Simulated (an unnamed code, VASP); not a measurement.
# One calculation of HfO2, two programs

```
CELL_PARAMETERS angstrom
5.15724 0.00000 -0.01336
0.00000 5.21419 0.00000
-0.87650 0.00000 5.26905
ATOMIC_POSITIONS crystal
Hf 0.27599 0.04232 0.20795
Hf 0.72401 0.54232 0.29205
Hf 0.72401 0.95768 0.79205
Hf 0.27599 0.45768 0.70795
O 0.06954 0.33202 0.34561
O 0.93046 0.83202 0.15439
O 0.93046 0.66798 0.65439
O 0.06954 0.16798 0.84561
O 0.44778 0.75765 0.47812
O 0.55222 0.25765 0.02188
O 0.55222 0.24235 0.52188
O 0.44778 0.74235 0.97812
```

Alike in both runs: functional PBE; k mesh 4 × 4 × 4; occupations gaussian, width 0.1 eV; no spin polarisation.

The unnamed code relaxed the structure, and its values are those at the end. VASP's run is a single point on that final structure, the one shown.

```csv
,VASP,unnamed code
version,VASP 6.6.1,unnamed code
potentials or method,"VASP PAW PBE potentials, release 64 (Hf_pv, O)","scalar-relativistic, plane waves, PAW"
plane-wave cutoff (eV),600,420
valence electrons in the cell,88,152
```

The unnamed code gave:

```
gap on the k mesh at the Fermi level (eV) : 4.03
least direct gap on the mesh (eV)         : 4.11
pressure (GPa)                            : 0.2
rms of the force components (eV/Å)        : 0.017
```

Question: Estimate VASP's values.

Answer: gap on the k mesh at the Fermi level (eV): 3.98; least direct gap on the mesh (eV): 4.07; pressure (GPa): -3.1; rms of the force components (eV/Å): 0.042.

With one functional, cell and mesh, what is left measures potentials, basis and numerics. VASP's potentials hold 88 valence electrons a cell and the unnamed code's 152, so a difference there can come from the potentials and not from the codes.

Spin-orbit coupling is off throughout.

How long it took:

- unnamed code: 27 s of wall time on 8 threads of an Arm Neoverse V1, started by `dft run input.yaml --threads 8 --pin off --max-ram 22528MiB --backend cpu --events-out ev --progress --plain --runs-dir out`.

Each time is that of a single run on a shared host, so it is rough. The unnamed code's time covers its whole relaxation, of 5 steps. The unnamed code was a development build. These times show the scale of the cost.
